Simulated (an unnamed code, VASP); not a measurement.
**Two plane-wave programs on Al3Cu**

The input INCAR:

```
SYSTEM = Al3Cu
PREC     = Accurate       ! precision mode
ENCUT    = 520            ! plane-wave cutoff, eV
EDIFF    = 1E-7           ! SCF threshold, eV
ISMEAR   = 0              ! smearing method
SIGMA    = 0.15           ! smearing width, eV
LREAL    = .False.        ! projectors in reciprocal space
LASPH    = .True.         ! aspherical terms in the spheres
NELM     = 100            ! most SCF steps
ALGO     = Fast           ! electronic algorithm
ISIF     = 2              ! what is computed and relaxed
LWAVE    = .False.        ! write WAVECAR
LCHARG   = .False.        ! write CHGCAR
GGA      = CA             ! functional
NBANDS   = 18             ! bands
```

The input KPOINTS:

```
Automatic mesh
0
Gamma
  12 12 12
  0 0 0
```

Contents of POSCAR:

```
Al3Cu
1.0
    3.8759578543      0.0000000000      0.0000000000
    0.0000000000      3.8759578543      0.0000000000
    0.0000000000      0.0000000000      4.1182052201
Al Cu
3 1
Direct
    0.0000000000      0.5000000000      0.5000000000
    0.5000000000      0.0000000000      0.5000000000
    0.5000000000      0.5000000000      0.0000000000
    0.0000000000      0.0000000000      0.0000000000
```

Input for the unnamed code:

```yaml
crystal:
  lattice:
    - [3.8759578543, 0.0, 0.0]
    - [0.0, 3.8759578543, 0.0]
    - [0.0, 0.0, 4.1182052201]
  atoms:
    - { symbol: Al, position: [0.0, 0.5, 0.5] }
    - { symbol: Al, position: [0.5, 0.0, 0.5] }
    - { symbol: Al, position: [0.5, 0.5, 0.0] }
    - { symbol: Cu, position: [0.0, 0.0, 0.0] }
basis:
  ecutwfc: 520.0
kpoints:
  mp_grid: { grid: [12, 12, 12] }
hamiltonian:
  xc: lda
  pseudopotentials: { kind: paw, paw: { folder: soft_1 } }
scf:
  occupations: { method: gaussian, width: 0.15 }
output:
  forces: true
  stress: true
  eigenvalues: true
```

Alike in both runs: task single point; functional LDA; k mesh 12 × 12 × 12; occupations gaussian, width 0.15 eV; no spin polarisation.

|  | VASP | unnamed code |
| --- | --- | --- |
| version | VASP 6.6.1 | unnamed code |
| potentials or method | VASP PAW LDA potentials, release 64 (Al, Cu), cutoff 520 eV | scalar-relativistic, plane waves, PAW |
| valence electrons in the cell | 20 | 28 |

|  | VASP | unnamed code | unnamed code less VASP |
| --- | --- | --- | --- |
| gap on the k mesh at the Fermi level (eV) | none | none | - |
| pressure (GPa) | -6.3 | -6.6 | -0.28 |
| traceless stress, the component that is largest in VASP (GPa) | -3.92 | -3.87 | +0.045 |

LDA's correlation is that of Perdew and Zunger in VASP and of Perdew and Wang (1992) in the unnamed code. A gap of «none» marks a metal or a gap that the smearing closes. VASP's potentials hold 20 valence electrons a cell and the unnamed code's 28, so a difference there can come from the potentials and not from the codes.

How long it took:

- unnamed code: 18 s of wall time on 2 threads of an Arm Neoverse N1, started by `dft run input.yaml --threads 2 --pin off --max-ram 4096MiB --backend cpu --events-out ev --progress --plain --runs-dir out`.

Each run was timed once on a shared host, so it is rough. A run may also have computed things that aren't shown. The unnamed code was a development build. These times show the scale of the cost.
